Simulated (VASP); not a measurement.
Input of a VASP 6.6.1 run:

INCAR

```
SYSTEM = SiO2
PREC = Accurate ; ENCUT = 520
EDIFF = 1E-6 ; ISMEAR = -1
SIGMA = 0.1293 ; LREAL = .False.
LASPH = .True. ; NELM = 120
ALGO = Normal ; ISIF = 2
LWAVE = .False. ; LCHARG = .True.
GGA = PE ; LELF = .True.
LVHAR = .True. ; NBANDS = 82
GGA_COMPAT = .False.
```

The input KPOINTS:

```
Automatic mesh
0
Gamma
  2 2 2
  0.5 0.5 0.5
```

Contents of POSCAR:

```
SiO2
1.0
    5.0928874854     -5.0928874854      0.0000000000
   -5.0928874854     -5.0928874854      0.0000000000
    0.0000000000      0.0000000000     -7.4758814772
Si O
8 16
Direct
   -0.0343423059      0.4321038912      0.4911573319
    0.4835884372      0.4886319415      0.0051424036
    0.4677339735     -0.0281132266      0.4905104517
    0.0049525932     -0.0707698729     -0.0514998801
    0.7378349729      0.1924889373      0.2044088051
    0.2637411496      0.2243503324      0.7502165487
    0.2311838821      0.7173092888      0.2704304511
    0.7101888684      0.6918161868      0.7172716711
    0.8434132920      0.0766861630      0.0503322586
    0.4019873806      0.1380879711      0.6169094593
    0.3928994123      0.6475820464      0.1468941159
    0.7994703421      0.5242048853      0.6079337953
    0.8343907090      0.3434281643      0.3282731284
    0.3227753420      0.3503357388      0.9156128305
    0.2895773771      0.8584654604      0.4129678901
    0.8918367062      0.7726921145      0.8136537502
    0.6557553077      0.3685567383      0.0871792847
    0.1297282734      0.3511765192      0.6306476386
    0.0777452872      0.8319734163      0.1440231501
    0.6149676405      0.8097818795      0.5572141576
    0.6053937003      0.0685071094      0.3405354951
    0.1436042917      0.0287867149      0.8073466679
    0.0648746906      0.5993131615      0.3668368751
    0.5686568785      0.6214139835      0.8510859916
```

Potentials or basis: VASP PAW PBE potentials, release 64 (Si, O).

The run is started by

```console
$ cat potpaw_PBE.64/Si/POTCAR potpaw_PBE.64/O/POTCAR > POTCAR
$ mpirun -np 1 vasp_std > vasp.out
```

(1) What does it give for the pressure?

(2) Estimate the band gap on the k mesh.

(3) Estimate the largest force.

## Answers

(1) 0.8 GPa.

(2) 5.12 eV (least direct gap 5.15 eV).

(3) 5.714 eV/Å.

Caveat: the atoms stand as in a frame of molecular dynamics; a shifted mesh leaves out Γ, where band edges can lie; forces of over 1 eV/Å act on the atoms, so gaps and moduli don't describe the material at rest.

Run time: the PBE single point behind this (24 atoms in its input) took 6.3 min on one MPI rank of virtual AMD Turin. The host was shared with other jobs.
